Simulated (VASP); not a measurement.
Set up this calculation in VASP 6.6.1, as the native input.

| Property | Result |
| --- | --- |
| Task | single point |
| Functional | r2SCAN |
| Potentials or basis | VASP PAW PBE potentials, release 64 (I, Ag) |
| Cutoff | 550 eV |
| k mesh | 7 × 7 × 4 |
| Occupations | fermi-dirac, width 0.05 eV |
| Spin | no spin polarisation |
| Dipole correction | no |
| Further INCAR settings | ALGO = Normal; EDIFF = 1e-06; NBANDS = 26 |

AgI:

```
I Ag
1.0
     4.55919    0.00000    0.00000
    -2.27960    3.94838    0.00000
     0.00000    0.00000    7.46953
I Ag
2 2
Cartesian
  0.0000 2.6323 3.7348
  2.2796 1.3161 0.0000
  0.0000 2.6323 0.9710
  2.2796 1.3161 4.7058
```

The input as run:

POSCAR

```
AgI
1.0
    4.5591937027      0.0000000000      0.0000000000
   -2.2795968513      3.9483775673      0.0000000000
    0.0000000000      0.0000000000      7.4695286806
I Ag
2 2
Direct
    0.3333333333      0.6666666667      0.5000000000
    0.6666666667      0.3333333333      0.0000000000
    0.3333333333      0.6666666667      0.1300000000
    0.6666666667      0.3333333333      0.6300000000
```

INCAR.step1

```
ALGO = Normal
EDIFF = 1E-5
ENCUT = 550
GGA = PE
GGA_COMPAT = False
ISMEAR = -1
LASPH = True
LCHARG = False
LREAL = False
LWAVE = True
NBANDS = 26
NELM = 120
PREC = Accurate
SIGMA = 0.05
```

INCAR.step2

```
ALGO = Normal
EDIFF = 1E-6
ENCUT = 550
GGA_COMPAT = False
ISIF = 2
ISMEAR = -1
ISTART = 1
LASPH = True
LCHARG = False
LMIXTAU = True
LREAL = False
LWAVE = False
METAGGA = R2SCAN
NBANDS = 26
NELM = 120
PREC = Accurate
SIGMA = 0.05
```

KPOINTS

```
k-points
0
Gamma
  7 7 4
```

Potentials or basis: VASP PAW PBE potentials, release 64 (I, Ag).

Run with:

```bash
$ cat potpaw_PBE.64/I/POTCAR potpaw_PBE.64/Ag/POTCAR > POTCAR
$ cp INCAR.step1 INCAR
$ mpirun -np 1 vasp_std > vasp.out
$ cp INCAR.step2 INCAR
$ mpirun -np 1 vasp_std > vasp.out
```

It gave:

| Quantity | Value |
| --- | --- |
| Pressure | 1.8 GPa |
| Largest force | 0.086 eV/Å |
| Band gap on the k mesh | 1.84 eV |

Caveat: the PAW data sets were made with another functional, which shifts forces and pressure a little; spin-orbit coupling is left out, which moves the levels of the heavy elements.

It took 11 min on 1 thread of Oxide Virtual Turin-like Processor, on a shared host, peak memory 0.3 GiB.
